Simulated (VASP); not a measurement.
# SiRu (Pm-3m) in VASP: settings compared, part 2 of 2

VASP 6.6.1. Earlier steps stand in the parts before.

**4. Single point, LDA, non-collinear spin, zero start, spin-orbit coupling**

Contents of INCAR:

```
SYSTEM = SiRu
PREC = Accurate
ENCUT = 500
EDIFF = 1E-6
ISMEAR = -1
SIGMA = 0.05
LREAL = .FALSE.
LASPH = .TRUE.
NELM = 200
ALGO = Normal
ISIF = 2
LWAVE = .FALSE.
LCHARG = .TRUE.
MAGMOM = 0 0 0 0 0 0
LORBIT = 11
LSORBIT = .TRUE.
GGA_COMPAT = .FALSE.
LORBMOM = .TRUE.
LMAXMIX = 4
LVHAR = .TRUE.
NBANDS = 30
```

Contents of KPOINTS:

```
regular mesh
0
G
  7 7 7
  0 0 0
```

Contents of POSCAR:

```
SiRu
1.0
    2.9161240700      0.0000000000      0.0000000000
    0.0000000000      2.9161240700      0.0000000000
    0.0000000000      0.0000000000      2.9161240700
Ru Si
1 1
Direct
    0.0000000000      0.0000000000      0.0000000000
    0.5000000000      0.5000000000      0.5000000000
```

Potentials or basis: VASP PAW LDA potentials, release 64 (Ru_pv, Si).

On the command line:

```sh
cat potpaw_LDA.64/Ru_pv/POTCAR potpaw_LDA.64/Si/POTCAR > POTCAR
mpirun -np 1 vasp_ncl > vasp.out
```

Wall time 29 s (1 thread of Intel Xeon 6975P-C, shared host); peak memory 0.18 GiB.

The run converged. Its results:

```yaml
Free_energy: -18.1520 eV
Pressure: -4.4 GPa
Net_moment: 0.00 μB per cell
Valence_electrons_inside_the_program's_atomic_spheres: Ru 12.90; Si 1.60
```

Moments on the atoms (μB; x, y, z):
```
Ru  0.00 0.00 0.00
Si  0.00 0.00 0.00
```

**5. Single point, PBEsol**

This run uses another cell than the first one, of 11.58 Å³/atom, 0.934 times its volume.

Contents of INCAR:

```
SYSTEM = SiRu
PREC = Accurate
ENCUT = 500
EDIFF = 1E-6
ISMEAR = -1
SIGMA = 0.05
LREAL = .FALSE.
LASPH = .TRUE.
NELM = 120
ALGO = Normal
ISIF = 2
LWAVE = .FALSE.
LCHARG = .FALSE.
GGA = PS
NBANDS = 16
GGA_COMPAT = .FALSE.
```

Contents of KPOINTS:

```
Automatic mesh
0
G
  9 9 9
  0 0 0
```

Contents of POSCAR:

```
SiRu
1.0
    2.8508534670      0.0000000000      0.0000000000
    0.0000000000      2.8508534670      0.0000000000
    0.0000000000      0.0000000000      2.8508534670
Ru Si
1 1
Direct
    0.0000000000      0.0000000000      0.0000000000
    0.5000000000      0.5000000000      0.5000000000
```

Potentials or basis: VASP PAW PBE potentials, release 64 (Ru_pv, Si).

On the command line:

```sh
cat potpaw_PBE.64/Ru_pv/POTCAR potpaw_PBE.64/Si/POTCAR > POTCAR
mpirun -np 1 vasp_std > vasp.out
```

OUTCAR:

```text
SYSTEM = SiRu
   PREC = Accurate
   ENCUT = 500
   EDIFF = 1E-6
   ISMEAR = -1
   LREAL = .FALSE.
   LASPH = .TRUE.
   NELM = 120
   ISIF = 2
   GGA = PS

 ion  position               nearest neighbor table
   1  0.000  0.000  0.000-   2 2.47   2 2.47   2 2.47   2 2.47   2 2.47   2 2.47   2 2.47   2 2.47

   2  0.500  0.500  0.500-   1 2.47   1 2.47   1 2.47   1 2.47   1 2.47   1 2.47   1 2.47   1 2.47

  LATTYP: Found a simple cubic cell.
 ALAT       =     2.8508534670

  Lattice vectors:

 A1 = (   2.8508534670,   0.0000000000,   0.0000000000)
 A2 = (   0.0000000000,   2.8508534670,   0.0000000000)
 A3 = (   0.0000000000,   0.0000000000,   2.8508534670)

Analysis of symmetry for initial positions (statically):
=====================================================================
 Subroutine PRICEL returns:
 Original cell was already a primitive cell.

 Routine SETGRP: Setting up the symmetry group for a
 simple cubic supercell.

 Subroutine GETGRP returns: Found 48 space group operations
 (whereof 48 operations were pure point group operations)
 out of a pool of 48 trial point group operations.

The static configuration has the point symmetry O_h .

Analysis of symmetry for dynamics (positions and initial velocities):
=====================================================================
 Subroutine PRICEL returns:
 Original cell was already a primitive cell.

 Routine SETGRP: Setting up the symmetry group for a
 simple cubic supercell.

 Subroutine GETGRP returns: Found 48 space group operations
 (whereof 48 operations were pure point group operations)
 out of a pool of 48 trial point group operations.

The dynamic configuration has the point symmetry O_h .

 Subroutine INISYM returns: Found 48 space group operations
 (whereof 48 operations are pure point group operations),
 and found     1 'primitive' translations

----------------------------------------------------------------------------------------

                                     Primitive cell

  volume of cell :      23.1699

  direct lattice vectors                    reciprocal lattice vectors
     2.850853467  0.000000000  0.000000000     0.350772150  0.000000000  0.000000000
     0.000000000  2.850853467  0.000000000     0.000000000  0.350772150  0.000000000
     0.000000000  0.000000000  2.850853467     0.000000000  0.000000000  0.350772150

  length of vectors
     2.850853467  2.850853467  2.850853467     0.350772150  0.350772150  0.350772150

  position of ions in fractional coordinates (direct lattice)
     0.000000000  0.000000000  0.000000000
     0.500000000  0.500000000  0.500000000

  ion indices of the primitive-cell ions
   primitive index   ion index
                 1           1
                 2           2

----------------------------------------------------------------------------------------

 KPOINTS: Automatic mesh

Automatic generation of k-mesh.
 Grid dimensions read from file:
 generate k-points for:    9    9    9

 Generating k-lattice:

  Cartesian coordinates                     Fractional coordinates (reciprocal lattice)
     0.038974683  0.000000000  0.000000000     0.111111111  0.000000000  0.000000000
     0.000000000  0.038974683  0.000000000     0.000000000  0.111111111  0.000000000
     0.000000000  0.000000000  0.038974683     0.000000000  0.000000000  0.111111111

  Length of vectors
     0.038974683  0.038974683  0.038974683

  Shift w.r.t. Gamma in fractional coordinates (k-lattice)
     0.000000000  0.000000000  0.000000000

 Subroutine IBZKPT returns following result:
 ===========================================

 Found     35 irreducible k-points:

 Following reciprocal coordinates:
            Coordinates               Weight
  0.000000  0.000000  0.000000      1.000000
  0.111111  0.000000  0.000000      6.000000
  0.222222  0.000000  0.000000      6.000000
  0.333333  0.000000  0.000000      6.000000
  0.444444  0.000000  0.000000      6.000000
  0.111111  0.111111  0.000000     12.000000
[... 16 lines left out ...]
  0.333333  0.333333  0.111111     24.000000
  0.444444  0.333333  0.111111     48.000000
 [... further k-points ...]
   k-points           NKPTS =     35   k-points in BZ     NKDIM =     35   number of bands    NBANDS=     16
   number of dos      NEDOS =    301   number of ions     NIONS =      2
   total plane-waves  NPLWV =  13824
   dimension x,y,z NGX =    24 NGY =   24 NGZ =   24
   dimension x,y,z NGXF=    48 NGYF=   48 NGZF=   48
   ions per type =               1   1
   NGX,Y,Z   is equivalent  to a cutoff of  14.00, 14.00, 14.00 a.u.
   NGXF,Y,Z  is equivalent  to a cutoff of  27.99, 27.99, 27.99 a.u.
 SYSTEM =  SiRu
   PREC   = accura    normal or accurate (medium, high low for compatibility)
   ISTART =      0    job   : 0-new  1-cont  2-samecut
   ICHARG =      2    charge: 1-file 2-atom 10-const
   ISPIN  =      1    spin polarized calculation?
   LNONCOLLINEAR =      F non collinear calculations
   LSORBIT =      F    spin-orbit coupling
   LASPH  =      T    aspherical Exc in radial PAW
   ENCUT  =  500.0 eV  36.75 Ry    6.06 a.u.   5.20  5.20  5.20*2*pi/ulx,y,z
   NELM   =    120;   NELMIN=  2; NELMDL= -5     # of ELM steps
   EDIFF  = 0.1E-05   stopping-criterion for ELM
   LREAL  =      F    real-space projection
   EDIFFG = 0.1E-04   stopping-criterion for IOM
   NSW    =      0    number of steps for IOM
   IBRION =     -1    ionic relax: 0-MD 1-quasi-New 2-CG
   NFREE  =      0    steps in history (QN), initial steepest desc. (CG)
   ISIF   =      2    stress and relaxation
   ISYM   =      2    0-nonsym 1-usesym 2-fastsym
   POTIM  = 0.5000    time-step for ionic-motion
   TEBEG  =    0.0;   TEEND  =   0.0 temperature during run
   PSTRESS=    0.0 pullay stress
   NELECT =      18.0000    total number of electrons
   NUPDOWN=      -1.0000    fix difference up-down
   EMIN   =  10.00;   EMAX   =-10.00  energy-range for DOS
   EFERMI =   0.00;   METHOD = LEGACY
   ISMEAR =    -1;   SIGMA  =   0.05  broadening in eV -4-tet -1-fermi 0-gaus
   EFERMI_NEDOS =   21; number of points for ismear=-14 and -15
   IALGO  =     38    algorithm
   IMIX   =      4    mixing-type and parameters
     AMIX     =   0.40;   BMIX     =  1.00
     AMIX_MAG =   1.60;   BMIX_MAG =  1.00
  volume/ion in A,a.u.               =      11.58        78.18
  Fermi-wavevector in a.u.,A,eV,Ry     =   1.504957  2.843956 30.815777  2.264896
  Thomas-Fermi vector in A             =   2.615869
   LORBIT       =      0    0 simple, 1 ext, 2 COOP (PROOUT), +10 PAW based schemes
   GGA     = PS    functional components
   LHFCALC =     F    Hartree Fock is set to
   AEXX    =    0.0000 exact exchange contribution
   IVDW    =     0    specifies the selected vdW correction
   LEPSILON=     F    determine dielectric tensor
   LRPA    =     F    only Hartree local field effects (RPA)
 non-spin polarized calculation
  energy-cutoff  :      500.00
  volume of cell :       23.17
 maximum number of plane-waves:       619
 NGX is ok and might be reduce to    24
   NGX = 11   NGY = 11   NGZ = 11

 number of electron      18.0000002 magnetization

 Free energy of the ion-electron system (eV)
  ---------------------------------------------------
  ext. energy  EPLUGINS =         0.00000000
  ---------------------------------------------------
  free energy    TOTEN  =       -17.25036790 eV

  energy without entropy =      -17.24655609  energy(sigma->0) =      -17.24846199

 E-fermi :  14.6614     XC(G=0): -13.7175

 val. band max:       14.6024953747   @ k =   0.4444   0.3333   0.3333
 cond. band min:      14.7907836105   @ k =   0.4444   0.4444   0.4444
 fundamental gap:      0.1882882359
 Fermi energy:        14.6613986672

 k-point     1 :       0.0000    0.0000    0.0000
  band No.  band energies     occupation
      1     -28.3719      2.00000
      2     -28.3719      2.00000
      3     -28.3719      2.00000
      4       0.7487      2.00000
      5       8.8301      2.00000
      6       8.8301      2.00000
[... 8 lines left out ...]
     15      25.3445      0.00000
     16      27.2906      0.00000
[... 419 lines left out ...]
 k-point    24 :       0.4444    0.3333    0.1111
  band No.  band energies     occupation
      1     -28.6823      2.00000
      2     -28.5963      2.00000
      3     -28.3554      2.00000
      4       4.7291      2.00000
      5       8.0285      2.00000
      6       9.3314      2.00000
[... 8 lines left out ...]
     15      25.8970      0.00000
     16      26.9013      0.00000

 [... further k-points ...]

------------------------ aborting loop because EDIFF is reached ----------------------------------------

  FORCE on cell =-STRESS in cart. coord.  units (eV):
  Direction    XX          YY          ZZ          XY          YZ          ZX
  --------------------------------------------------------------------------------------
  -------------------------------------------------------------------------------------
  Total        2.9368958      2.9368958      2.9368958      0.0000000     -0.0000000      0.0000000
  in kB      203.0834058    203.0834058    203.0834058      0.0000000     -0.0000000      0.0000000
  external PRESSURE =     203.0834058 kB  Pullay stress =       0.0000000 kB

 VOLUME and BASIS-vectors are now :
 -----------------------------------------------------------------------------
  energy-cutoff  :      500.00
  volume of cell :       23.17
      direct lattice vectors                 reciprocal lattice vectors
     2.850853467  0.000000000  0.000000000     0.350772150  0.000000000  0.000000000
     0.000000000  2.850853467  0.000000000     0.000000000  0.350772150  0.000000000
     0.000000000  0.000000000  2.850853467     0.000000000  0.000000000  0.350772150

 POSITION                                       TOTAL-FORCE (eV/Angst)
 -----------------------------------------------------------------------------------
      0.00000      0.00000      0.00000         0.000000      0.000000      0.000000
      1.42543      1.42543      1.42543         0.000000      0.000000      0.000000
 -----------------------------------------------------------------------------------
    total drift:                               -0.000000      0.000000      0.000000

  FREE ENERGIE OF THE ION-ELECTRON SYSTEM (eV)
  ---------------------------------------------------
  free  energy   TOTEN  =       -17.2503678981 eV

  energy  without entropy=      -17.2465560888  energy(sigma->0) =      -17.24846199
```

Wall time 5.5 s (1 thread of Intel Xeon Platinum 8488C (Sapphire Rapids), shared host); peak memory 0.14 GiB.

What came out:

```yaml
Free_energy: -17.2504 eV
Pressure: 20.3 GPa
Band_gap_on_the_k_mesh: zero (band 9 reaches 14.79 eV, above the bottom of band 10 at 14.60 eV)
```

Caveat: the PAW data sets were made with another functional, which shifts forces and pressure a little.

**6. The runs side by side**

| level | potentials or basis | spin | cell | k mesh | smearing | gap on the mesh (eV) | pressure (GPa) |
| --- | --- | --- | --- | --- | --- | --- | --- |
| PBE | VASP PAW PBE potentials, release 64 (Ru_pv, Si) | off | a = 2.916 Å, 2 atoms | 9 × 9 × 9 | gaussian 0.011 eV | none | 5.8 |
| PBE | VASP PAW PBE potentials, release 64 (Ru_pv, Si) | off | a = 2.937 Å, 2 atoms | 9 × 9 × 9 | fermi-dirac 0.05 eV | none | 0.0 |
| LDA | VASP PAW LDA potentials, release 64 (Ru_pv, Si) | non-collinear, zero start, SOC | a = 2.916 Å, 2 atoms | 7 × 7 × 7 | fermi-dirac 0.05 eV | - | -4.4 |
| PBEsol | VASP PAW PBE potentials, release 64 (Ru_pv, Si) | off | a = 2.851 Å, 2 atoms | 9 × 9 × 9 | fermi-dirac 0.05 eV | none | 20.3 |

Alike in all rows: task single point; cutoff (eV) 500.

Caveats: the PAW data sets were made with another functional, which shifts forces and pressure a little (some runs).

Total energies depend on the potentials used, so only differences within one code and one set of settings carry meaning.
